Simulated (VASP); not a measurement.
Rb3Ag, 8 atoms in the cell. It takes space group R-3c (No. 167, trigonal). Conventional cell: a = 8.682 Å, b = 8.682 Å, c = 21.916 Å, α = 90.00°, β = 90.00°, γ = 120.00°. Within 4.2 Å of Rb (site symmetry 2) lie 2 Ag at 3.16 Å. Within 4.2 Å of Ag (site symmetry -3) lie 6 Rb at 3.16 Å. 

- Program: VASP 6.6.1
- Task: single point
- Functional: PBE
- Potentials or basis: VASP PAW PBE potentials, release 64 (Rb_sv, Ag)
- Cutoff: 500 eV
- k mesh: 3 × 3 × 3
- Occupations: gaussian, width 0.1 eV
- Spin: no spin polarisation
- Dipole correction: no
- Further INCAR settings: ALGO = Normal; EDIFF = 1e-06; NBANDS = 48

Potentials or basis: VASP PAW PBE potentials, release 64 (Rb_sv, Ag).

Run with:

```sh
$ cat potpaw_PBE.64/Rb_sv/POTCAR potpaw_PBE.64/Ag/POTCAR > POTCAR
$ mpirun -np 1 vasp_std > vasp.out
```

Hardware: 1 thread of Intel(R) Xeon(R) Processor (Emerald Rapids), on a shared host.

Problem. How long does it take, and how much memory?

Solution. It took 3.8 min on 1 thread of Intel(R) Xeon(R) Processor (Emerald Rapids), with other jobs on the host, peak memory 0.72 GiB. Counts: scf iterations 14, k points 6.
